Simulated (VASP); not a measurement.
A run of VASP 6.6.1:

The input INCAR:

```
SYSTEM = Rb
ALGO     = Normal         ! electronic algorithm
EDIFF    = 1E-6           ! SCF threshold, eV
ENCUT    = 500            ! plane-wave cutoff, eV
GGA      = PE             ! functional
GGA_COMPAT= .FALSE.      
ISIF     = 2              ! what is computed and relaxed
ISMEAR   = 0              ! smearing method
LASPH    = .TRUE.         ! aspherical terms in the spheres
LCHARG   = .FALSE.        ! write CHGCAR
LREAL    = .FALSE.        ! projectors in reciprocal space
LWAVE    = .FALSE.        ! write WAVECAR
NBANDS   = 16             ! bands
NELM     = 120            ! most SCF steps
PREC     = Accurate       ! precision mode
SIGMA    = 0.1            ! smearing width, eV
```

Contents of KPOINTS:

```
k-points
0
G
  4 4 2
  0 0 0
```

Contents of POSCAR:

```
Rb
1.0
    4.2254630172     -0.0591119744      0.2352888393
   -0.0606159863      4.7402012490      0.0887502359
   -1.5976513908     -2.1565036180      7.8446566932
Rb
2
Direct
    0.3866258135      0.6146807839      0.7374982012
    0.6133741865      0.3853192161      0.2625017988
```

Potentials or basis: VASP PAW PBE potentials, release 64 (Rb_sv).

Launch:

```sh
$ cat potpaw_PBE.64/Rb_sv/POTCAR > POTCAR
$ mpirun -np 1 vasp_std > vasp.out
```

Hardware: 1 thread of AMD EPYC 7R13 (shared host).

Estimate the wall time of this run.

It took 71 s on 1 thread of AMD EPYC 7R13 (shared host), peak memory 0.2 GiB. Counts: scf iterations 11, k points 20.
